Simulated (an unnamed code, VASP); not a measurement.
## RbMgH2 in VASP and in the unnamed code

```
CELL_PARAMETERS angstrom
3.61786 0.00000 0.00000
-1.80893 3.13316 0.00000
0.00000 0.00000 5.64438
ATOMIC_POSITIONS crystal
Rb 0.00000 0.00000 0.00000
Mg 0.00000 0.00000 0.50000
H 0.33333 0.66667 0.00000
H 0.66667 0.33333 0.00000
```

Alike in both runs: task relaxation of cell and atoms; functional PBE; k mesh 6 × 6 × 4; occupations gaussian, width 0.1 eV; no spin polarisation.

|  | VASP | unnamed code |
| --- | --- | --- |
| version | VASP 6.6.1 | unnamed code |
| potentials or method | VASP PAW PBE potentials, release 64 (Rb_sv, Mg, H), cutoff 600 eV | scalar-relativistic, plane waves, PAW |
| valence electrons in the cell | 13 | 21 |

VASP gave:

| Property | Result |
| --- | --- |
| gap on the k mesh at the Fermi level, each at its own relaxed structure (eV) | none |
| relaxed volume (Å³/atom) | 38.79 |
| relaxed cell length with the largest relative difference (Å) | 8.204 |

Estimate the unnamed code's values.

gap on the k mesh at the Fermi level, each at its own relaxed structure (eV): none; relaxed volume (Å³/atom): 41.48; relaxed cell length with the largest relative difference (Å): 8.595.

A gap of «none» marks a metal or a gap that the smearing closes. One of these differences is far larger than is usual between the two programs; its cause wasn't traced. VASP's potentials hold 13 valence electrons a cell and the unnamed code's 21, so a difference there can come from the potentials and not from the codes.

Noted on VASP's run: the volume moved by over 15 %.

How long it took:

|  | VASP | unnamed code |
| --- | --- | --- |
| wall time | not given | 72 s |
| run on | 1 core | 1 thread |
| processor | AMD EPYC 7R43 (Zen 3) | Intel Xeon at 2.5 GHz (Skylake/Cascade Lake) |
| launch command | `mpirun -np 1 vasp_std > vasp.out` | `dft run input.yaml --threads 1 --pin off --max-ram 2560MiB --backend cpu --events-out ev --progress --plain --runs-dir out` |

Each time is that of a single run on a host shared with other jobs, which can slow it. The unnamed code's time covers its whole relaxation, of 15 steps. The unnamed code was a development build.
